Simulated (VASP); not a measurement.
A run of VASP 6.6.1 is set up as follows.

Contents of INCAR:

```
PREC     = Accurate       # precision mode
ENCUT    = 600            # plane-wave cutoff, eV
EDIFF    = 1E-6           # SCF threshold, eV
ISMEAR   = -1             # smearing method
SIGMA    = 0.05           # smearing width, eV
LREAL    = False          # projectors in reciprocal space
LASPH    = True           # aspherical terms in the spheres
NELM     = 60             # most SCF steps
ALGO     = Normal         # electronic algorithm
ISIF     = 3              # what is computed and relaxed
LWAVE    = False          # write WAVECAR
LCHARG   = False          # write CHGCAR
GGA      = PS             # functional
IVDW     = 13             # dispersion correction
IBRION   = 2              # ionic algorithm
NSW      = 60             # ionic steps
EDIFFG   = -0.01          # ionic threshold
```

The input KPOINTS:

```
regular mesh
0
Gamma
  10 10 4
```

Contents of POSCAR:

```
Al2O3
1.0
    3.0174825440      0.0000000000      0.0000000000
   -1.5087412720      2.6132165386      0.0000000000
    0.0000000000      0.0000000000      7.5746360022
Al O
2 3
Direct
    0.0000000000      0.0000000000      0.7220490000
    0.0000000000      0.0000000000      0.2779510000
    0.0000000000      0.0000000000      0.5000000000
    0.6666666667      0.3333333333      0.8005460000
    0.3333333333      0.6666666667      0.1994540000
```

Potentials or basis: VASP PAW PBE potentials, release 64 (Al, O).

Launch:

```console
$ cat potpaw_PBE.64/Al/POTCAR potpaw_PBE.64/O/POTCAR > POTCAR
$ mpirun -np 1 vasp_std > vasp.out
```

Estimate the relaxed cell.

a = 2.978 Å, b = 2.978 Å, c = 7.315 Å, α = 90.00°, β = 90.00°, γ = 120.00°.

What does it give for the relaxed volume?

11.24 Å³/atom.

What does it give for the space group after relaxing (to 0.1 Å)?

P-3m1 (No. 164).

Step by step:
```tsv
step	energy change (eV)	largest force (eV/Å)	pressure (GPa)	volume (Å³)
1	0.0000	0.1977	-5.18	59.73
2	-0.0062	0.3747	5.06	56.45
3	-0.0311	0.1489	-0.05	57.96
4	-0.0298	0.3445	-0.13	57.77
5	-0.0323	0.1149	-0.11	57.89
6	-0.0332	0.0472	-0.04	57.79
7	-0.0332	0.0488	-0.02	57.75
8	-0.0336	0.0454	-0.07	57.71
9	-0.0346	0.0351	-0.20	57.57
10	-0.0363	0.0206	-0.46	57.31
11	-0.0375	0.0704	-1.00	56.78
12	-0.0377	0.0682	-0.92	56.73
13	-0.0382	0.0577	-0.70	56.58
14	-0.0386	0.0393	-0.20	56.27
15	-0.0386	0.0405	-0.19	56.26
16	-0.0386	0.0445	-0.15	56.22
17	-0.0386	0.0428	-0.16	56.24
18	-0.0386	0.0259	-0.15	56.23
19	-0.0387	0.0173	-0.09	56.21
20	-0.0387	0.0157	-0.09	56.21
21	-0.0387	0.0106	-0.04	56.20
22	-0.0387	0.0042	0.03	56.19
```

Caveat: the PAW data sets were made with another functional, which shifts forces and pressure a little.

The PBEsol+D4 cell relaxation behind this (5 atoms in its input) took 2.9 min (wall time) on one MPI rank of Intel Xeon 6975P-C (Granite Rapids). The host was shared, so the time is rough.
